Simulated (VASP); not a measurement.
# CoO (R3m) in VASP: settings compared, part 2 of 2

VASP 6.6.1. The steps go on from the part before.

## (5) Single point, r2SCAN, collinear spin, ferromagnetic start

This run uses another cell than the first one, of 11.18 Å³/atom.

Input file POSCAR:

```
CoO
1.0
    1.5914663644      0.9188335339      2.5492457344
   -1.5914663644      0.9188335339      2.5492457344
    0.0000000000     -1.8376670678      2.5492457344
Co O
1 1
Direct
    0.9989783200      0.9989783200      0.9989783200
    0.7510210300      0.7510210300      0.7510210300
```

Input file INCAR.step1:

```
SYSTEM = CoO
PREC = Accurate ; ENCUT = 770
ISMEAR = -1 ; SIGMA = 0.05
LREAL = .FALSE. ; LASPH = .TRUE.
NELM = 200 ; ISPIN = 2
MAGMOM = 2 0 ; LMAXMIX = 4
NBANDS = 22 ; GGA = PE
ALGO = Normal ; EDIFF = 1E-5
LWAVE = .TRUE. ; LCHARG = .FALSE.
GGA_COMPAT = .FALSE.
```

Input file INCAR.step2:

```
SYSTEM = CoO
PREC = Accurate ; ENCUT = 770
EDIFF = 1E-6 ; ISMEAR = -1
SIGMA = 0.05 ; LREAL = .FALSE.
LASPH = .TRUE. ; NELM = 200
ALGO = Normal ; ISIF = 2
LWAVE = .FALSE. ; LCHARG = .FALSE.
ISPIN = 2 ; MAGMOM = 2 0
LORBIT = 11 ; LMAXMIX = 4
METAGGA = R2SCAN ; LMIXTAU = .TRUE.
NBANDS = 22 ; ISTART = 1
GGA_COMPAT = .FALSE.
```

Input file KPOINTS:

```
regular mesh
0
G
  10 10 10
  0 0 0
```

The run is started by

```sh
$ cat potpaw_PBE.64/Co_sv/POTCAR potpaw_PBE.64/O/POTCAR > POTCAR
$ cp INCAR.step1 INCAR
$ mpirun -np 1 vasp_std > vasp.out
$ cp INCAR.step2 INCAR
$ mpirun -np 1 vasp_std > vasp.out
```

It took 8.1 min on 1 thread of Intel Xeon Platinum 8488C (Sapphire Rapids), shared host; peak memory 0.29 GiB.

The run converged. Its results:

* Free energy: -21.4383 eV
* Pressure: 6.9 GPa
* Largest force: 0.376 eV/Å
* Band gap on the k mesh: zero (filled and empty bands overlap)
* Net moment: 2.98 μB per cell
* Site moments: Co +2.52; O +0.28 μB
* Valence electrons inside the program's atomic spheres: Co 14.96; O 5.07

Forces in eV/Å, atoms in the order of the input:
```
Co   0.000  0.000  0.376
O    0.000  0.000 -0.376
```

Stress tensor (GPa, compression positive):
```
 4.52  0.00  0.00
 0.00  4.52  0.00
 0.00  0.00 11.67
```

Levels at points of the mesh, in eV from the Fermi level:
Spin up:
| k point | band 9 | band 10 | band 11 | band 12 | band 13 | band 14 | band 15 | band 16 | band 17 | band 18 |
| --- | --- | --- | --- | --- | --- | --- | --- | --- | --- | --- |
| (0.00, 0.00, 0.00) | -2.51 | -2.51 | -0.06 | -0.06 | 0.05 | 0.32 | 14.75 | 14.75 | 15.35 | 20.68 |
| (0.50, 0.00, 0.00) | -3.18 | -2.54 | -2.53 | -0.84 | -0.81 | 6.13 | 7.34 | 14.12 | 14.47 | 18.12 |
| (0.50, 0.50, 0.00) | -3.86 | -2.46 | -2.27 | -2.17 | -1.71 | 5.34 | 10.66 | 11.57 | 14.99 | 15.31 |
| (0.50, 0.50, 0.50) | -3.26 | -2.60 | -2.60 | -0.95 | -0.95 | 6.09 | 7.65 | 14.01 | 14.01 | 17.84 |
Spin down:
| k point | band 8 | band 9 | band 10 | band 11 | band 12 | band 13 |
| --- | --- | --- | --- | --- | --- | --- |
| (0.00, 0.00, 0.00) | -4.91 | -0.82 | -0.82 | 1.12 | 3.80 | 3.80 |
| (0.50, 0.00, 0.00) | -4.83 | -0.49 | -0.45 | 1.40 | 2.87 | 2.89 |
| (0.50, 0.50, 0.00) | -4.56 | -0.42 | -0.15 | 0.08 | 2.12 | 2.16 |
| (0.50, 0.50, 0.50) | -4.79 | -0.42 | -0.42 | 1.19 | 2.74 | 2.74 |

Caveat: the stress differs along the axes, from 5 to 12 GPa; the PAW data sets were made with another functional, which shifts forces and pressure a little; a cell with one magnetic atom can't hold antiferromagnetic order, which such compounds often take; semilocal functionals often make such compounds metallic where correlation or magnetic order opens a gap, which also shifts bond lengths. With open d or f shells a metallic result of r2SCAN can be an artefact of self-interaction; +U or a hybrid may open a gap.

## (6) Single point, r2SCAN, collinear spin, ferromagnetic start

This run uses another cell than the first one, of 11.41 Å³/atom.

Input file POSCAR:

```
CoO
1.0
    1.6022198417      0.9250420569      2.5664708903
   -1.6022198417      0.9250420569      2.5664708903
    0.0000000000     -1.8500841138      2.5664708903
Co O
1 1
Direct
    0.9989783200      0.9989783200      0.9989783200
    0.7510210300      0.7510210300      0.7510210300
```

Input file INCAR.step1:

```
SYSTEM = CoO
  ALGO = Normal
  EDIFF = 1E-5
  ENCUT = 770
  GGA = PE
  GGA_COMPAT = .False.
  ISMEAR = -1
  ISPIN = 2
  LASPH = .True.
  LCHARG = .False.
  LMAXMIX = 4
  LREAL = .False.
  LWAVE = .True.
  MAGMOM = 2 0
  NBANDS = 22
  NELM = 200
  PREC = Accurate
  SIGMA = 0.05
```

Input file INCAR.step2:

```
SYSTEM = CoO
  ALGO = Normal
  EDIFF = 1E-6
  ENCUT = 770
  GGA_COMPAT = .False.
  ISIF = 2
  ISMEAR = -1
  ISPIN = 2
  ISTART = 1
  LASPH = .True.
  LCHARG = .True.
  LELF = .True.
  LMAXMIX = 4
  LMIXTAU = .True.
  LORBIT = 11
  LREAL = .False.
  LVHAR = .True.
  LWAVE = .False.
  MAGMOM = 2 0
  METAGGA = R2SCAN
  NBANDS = 22
  NELM = 200
  PREC = Accurate
  SIGMA = 0.05
```

Input file KPOINTS:

```
k-points
0
Gamma
  10 10 10
  0 0 0
```

Potentials or basis: VASP PAW PBE potentials, release 64 (Co_sv, O).

The run is started by

```sh
$ cat potpaw_PBE.64/Co_sv/POTCAR potpaw_PBE.64/O/POTCAR > POTCAR
$ cp INCAR.step1 INCAR
$ mpirun -np 1 vasp_std > vasp.out
$ cp INCAR.step2 INCAR
$ mpirun -np 1 vasp_std > vasp.out
```

It took 7.7 min on 1 thread of Intel Xeon 6975P-C (Granite Rapids), shared host; peak memory 0.31 GiB.

The run converged. Its results:

- Free energy: -21.4540 eV
- Pressure: 3.7 GPa
- Largest force: 0.358 eV/Å
- Band gap on the k mesh: 0.10 eV (least direct gap 0.29 eV)
- Net moment: 2.99 μB per cell
- Site moments: Co +2.53; O +0.28 μB
- Valence electrons inside the program's atomic spheres: Co 14.95; O 5.06

Forces in eV/Å, atoms in the order of the input:
```
Co   0.000  0.000  0.358
O    0.000  0.000 -0.358
```

Stress tensor (GPa, compression positive):
```
1.49 0.00 0.00
0.00 1.49 0.00
0.00 0.00 8.24
```

Levels at points of the mesh, in eV from the valence-band top:
Spin up:
```csv
k point,band 9,band 10,band 11,band 12,band 13,band 14,band 15,band 16,band 17,band 18
"(0.00, 0.00, 0.00)",-2.48,-2.48,-0.10,-0.10,0.00,0.29,14.60,14.60,15.19,20.48
"(0.50, 0.00, 0.00)",-3.18,-2.53,-2.51,-0.86,-0.84,6.03,7.26,13.97,14.32,17.91
"(0.50, 0.50, 0.00)",-3.84,-2.47,-2.28,-2.16,-1.70,5.27,10.49,11.45,14.80,15.11
"(0.50, 0.50, 0.50)",-3.27,-2.59,-2.59,-0.97,-0.97,5.99,7.56,13.87,13.87,17.63
```
Spin down:
```tsv
k point	band 6	band 7	band 8	band 9	band 10	band 11	band 12	band 13	band 14	band 15
(0.00, 0.00, 0.00)	-4.84	-4.77	-4.77	-0.81	-0.81	1.09	3.76	3.76	3.84	15.17
(0.50, 0.00, 0.00)	-6.58	-4.70	-4.69	-0.48	-0.45	1.43	2.86	2.88	6.71	8.54
(0.50, 0.50, 0.00)	-6.71	-4.46	-4.44	-0.43	-0.15	0.15	2.13	2.18	7.01	11.38
(0.50, 0.50, 0.50)	-6.53	-4.66	-4.66	-0.42	-0.42	1.24	2.74	2.74	6.65	8.91
```

Caveat: the stress differs along the axes, from 1 to 8 GPa; the PAW data sets were made with another functional, which shifts forces and pressure a little; a cell with one magnetic atom can't hold antiferromagnetic order, which such compounds often take. A k mesh can miss the band edges.

## (7) Overview

| level | cell | k mesh | cutoff (eV) | gap on the mesh (eV) | pressure (GPa) | moment (μB) | largest force (eV/Å) |
| --- | --- | --- | --- | --- | --- | --- | --- |
| PBE | a = 3.226 Å, angles 60.9°, 2 atoms | 10 × 10 × 10 | 700 | none | -7.1 | 2.90 | 0.20 |
| r2SCAN | a = 3.164 Å, angles 60.9°, 2 atoms | 6 × 6 × 6 | 770 | 0.11 | 3.8 | 2.99 | 0.35 |
| PBE | a = 3.164 Å, angles 60.9°, 2 atoms | 10 × 10 × 10 | 700 | none | -0.8 | 2.75 | 0.26 |
| r2SCAN | a = 3.143 Å, angles 60.9°, 2 atoms | 10 × 10 × 10 | 770 | none | 6.9 | 2.98 | 0.38 |
| r2SCAN | a = 3.164 Å, angles 60.9°, 2 atoms | 10 × 10 × 10 | 770 | 0.10 | 3.7 | 2.99 | 0.36 |

Alike in all rows: task single point; potentials or basis VASP PAW PBE potentials, release 64 (Co_sv, O); spin collinear, ferromagnetic start; smearing fermi-dirac 0.05 eV.

Caveats: a cell with one magnetic atom can't hold antiferromagnetic order, which such compounds often take; semilocal functionals often make such compounds metallic where correlation or magnetic order opens a gap, which also shifts bond lengths (at least some runs); the PAW data sets were made with another functional, which shifts forces and pressure a little (at least some runs); the cell stands under tension (at least some runs); the stress differs along the axes, from 2 to 8 GPa (at least some runs); the stress differs along the axes, from -3 to 3 GPa (at least some runs); the stress differs along the axes, from 5 to 12 GPa (at least some runs).

Total energies depend on the potentials used, so only differences within one code and one set of settings carry meaning.
